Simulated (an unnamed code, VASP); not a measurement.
## Two plane-wave programs on Si3Cl

```
CELL_PARAMETERS angstrom
4.10097 0.00000 0.00000
0.00000 4.10097 0.00000
0.00000 0.00000 4.10097
ATOMIC_POSITIONS crystal
Si 0.00000 0.50000 0.50000
Si 0.50000 0.00000 0.50000
Si 0.50000 0.50000 0.00000
Cl 0.00000 0.00000 0.00000
```

Alike in both runs: task single point; functional PBE; k mesh 4 × 4 × 4; occupations gaussian, width 0.1 eV; no spin polarisation.

|  | VASP | unnamed code |
| --- | --- | --- |
| version | VASP 6.6.1 | unnamed code |
| potentials or method | VASP PAW PBE potentials, release 64 (Si, Cl) | scalar-relativistic, plane waves, PAW |
| plane-wave cutoff (eV) | 500 | 420 |
| valence electrons in the cell | 19 | 19 |

|  | VASP | unnamed code | unnamed code less VASP |
| --- | --- | --- | --- |
| gap on the k mesh at the Fermi level (eV) | none | none | - |
| pressure (GPa) | 1.5 | 1.5 | 0.00 |

A gap of «none» marks a metal or a gap that the smearing closes. The functional is the same, so the differences come from potentials, cutoffs and numerics.

The k mesh is coarse, so the values compare programs but aren't converged.

Time and hardware:

- unnamed code: 0.54 s of wall time on 1 thread of an Intel Xeon 6975P-C (Granite Rapids), started by `dft run input.yaml --threads 1 --pin off --max-ram 2560MiB --backend cpu --events-out ev --progress --plain --runs-dir out`.

Each run was timed once on a host shared with other jobs, which can slow it. A run may also have computed things that aren't shown. The unnamed code was a development build. These times show the scale of the cost.
